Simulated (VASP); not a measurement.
The system is PbS2.

```
CELL_PARAMETERS angstrom
1.91562 1.10599 5.40567
-1.91562 1.10599 5.40567
0.00000 -2.21197 5.40567
ATOMIC_POSITIONS crystal
Pb 0.99876 0.99876 0.99876
S 0.43780 0.43780 0.43780
S 0.23010 0.23010 0.23010
```

Base run:

```yaml
Program: VASP 6.6.1
Functional: PBE
Potentials_or_basis: VASP PAW PBE potentials, release 64 (Pb_d, S)
Cutoff: 500 eV
k_mesh: 6 × 6 × 6
Occupations: fermi-dirac, width 0.02 eV
Spin: no spin polarisation
```

Its results: band gap on the k mesh zero (bands 13 and 14 overlap by 1.11 eV); pressure 2.4 GPa; largest force 0.195 eV/Å.

Task: The run is repeated on the same cell with these changes: occupations from fermi-dirac, width 0.02 eV to fermi-dirac, width 0.2 eV. What comes out?

Result: Band gap on the k mesh zero (bands 13 and 14 overlap by 1.11 eV); pressure 3.1 GPa; largest force 0.265 eV/Å.

Caveats: spin-orbit coupling is left out, which moves the levels of the heavy elements; the cell stands under pressure (at least some runs).

Time and hardware: of two timed runs behind this (PBE single point; inputs of 3 atoms), the shorter needed 89 s of wall time and the longer 94 s, on one MPI rank of Intel Xeon (Emerald Rapids). Launch command: `mpirun -np 1 vasp_std > vasp.out`. The hosts were shared with other jobs.
